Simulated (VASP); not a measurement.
Set up this calculation in VASP 6.6.1, as the native input.

| Quantity | Value |
| --- | --- |
| Task | single point |
| Functional | PBEsol |
| Potentials or basis | VASP PAW PBE potentials, release 64 (Sn_d, Se) |
| Cutoff | 520 eV |
| k mesh | 10 × 10 × 10 |
| Occupations | gaussian, width 0.15 eV |
| Spin | no spin polarisation |
| Dipole correction | no |
| Further INCAR settings | ALGO = Normal; EDIFF = 1e-06; NBANDS = 32 |

The structure of Sn3Se lies in POSCAR:

```
Sn3Se
1.0
    4.6596124226      0.0000000000      0.0000000000
    0.0000000000      4.6596124226      0.0000000000
    0.0000000000      0.0000000000      4.6596124226
Sn Se
3 1
Direct
    0.0000000000      0.5938919293      0.5000000000
    0.5000000000      0.0938919293      0.5000000000
    0.5000000000      0.5938919293      0.0000000000
    0.0000000000      0.0000000000      0.0000000000
```

This cell differs from its parent crystal: all Sn atoms moved +0.438 Å, as atom 1 along Cartesian [0 1 0].

The input as run:

INCAR

```
ALGO     = Normal         # electronic algorithm
EDIFF    = 1E-6           # SCF threshold, eV
ENCUT    = 520            # plane-wave cutoff, eV
GGA      = PS             # functional
ISIF     = 2              # what is computed and relaxed
ISMEAR   = 0              # smearing method
LASPH    = True           # aspherical terms in the spheres
LCHARG   = True           # write CHGCAR
LELF     = True           # ELF
LREAL    = False          # projectors in reciprocal space
LVHAR    = True         
LWAVE    = False          # write WAVECAR
NBANDS   = 32             # bands
NELM     = 60             # most SCF steps
PREC     = Accurate       # precision mode
SIGMA    = 0.15           # smearing width, eV
```

KPOINTS

```
k-points
0
Gamma
  10 10 10
```

Potentials or basis: VASP PAW PBE potentials, release 64 (Sn_d, Se).

Command:

```console
$ cat potpaw_PBE.64/Sn_d/POTCAR potpaw_PBE.64/Se/POTCAR > POTCAR
$ mpirun -np 1 vasp_std > vasp.out
```

Results of the run:

| Item | Value |
| --- | --- |
| Pressure | 1.1 GPa |
| Largest force | 0.252 eV/Å |
| Band gap on the k mesh | zero (bands 24 and 25 overlap by 2.54 eV) |

Caveat: the cell differs from its parent crystal (all Sn atoms moved +0.438 Å, as atom 1 along Cartesian [0 1 0]); the PAW data sets were made with another functional, which shifts forces and pressure a little; spin-orbit coupling is left out, which moves the levels of the heavy elements.

Run time: 11 min on 1 thread of AMD EPYC 7R43 64-Core Processor (Zen 3), on a shared host, peak memory 0.4 GiB.
